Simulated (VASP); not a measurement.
Input of a VASP 6.6.1 run:

POSCAR

```
NaCl
1.0
    0.0000000000      2.8008969480      2.8008969480
    2.8008969480      0.0000000000      2.8008969480
    2.8008969480      2.8008969480      0.0000000000
Na Cl
1 1
Direct
    0.0000000000      0.0000000000      0.0000000000
    0.5000000000      0.5000000000      0.5000000000
```

The input INCAR.step1:

```
PREC = Accurate
ENCUT = 550
ISMEAR = 0
SIGMA = 0.02
LREAL = F
LASPH = T
NELM = 120
NBANDS = 14
GGA = PE
ALGO = Normal
EDIFF = 1E-5
LWAVE = T
LCHARG = F
GGA_COMPAT = F
```

INCAR.step2

```
PREC = Accurate
ENCUT = 550
EDIFF = 1E-6
ISMEAR = 0
SIGMA = 0.02
LREAL = F
LASPH = T
NELM = 120
ALGO = Normal
ISIF = 2
LWAVE = F
LCHARG = T
METAGGA = R2SCAN
LMIXTAU = T
LELF = T
LVHAR = T
NBANDS = 14
ISTART = 1
GGA_COMPAT = F
```

KPOINTS

```
Automatic mesh
0
Gamma
  8 8 8
```

Potentials or basis: VASP PAW PBE potentials, release 64 (Na_pv, Cl).

Launch:

```console
$ cat potpaw_PBE.64/Na_pv/POTCAR potpaw_PBE.64/Cl/POTCAR > POTCAR
$ cp INCAR.step1 INCAR
$ mpirun -np 1 vasp_std > vasp.out
$ cp INCAR.step2 INCAR
$ mpirun -np 1 vasp_std > vasp.out
```

Problem. What does it give for the band gap on the k mesh?

Solution. 6.01 eV.

Problem. Estimate the pressure.

Solution. -0.1 GPa.

Caveat: the PAW data sets were made with another functional, which shifts forces and pressure a little. r2SCAN opens gaps a little over a GGA but as a rule still falls short of measured ones.

Time and hardware: the r2SCAN single point behind this (2 atoms in its input) took 2.4 min of wall time on one MPI rank of Intel Xeon 8481C. The host was shared with other jobs.
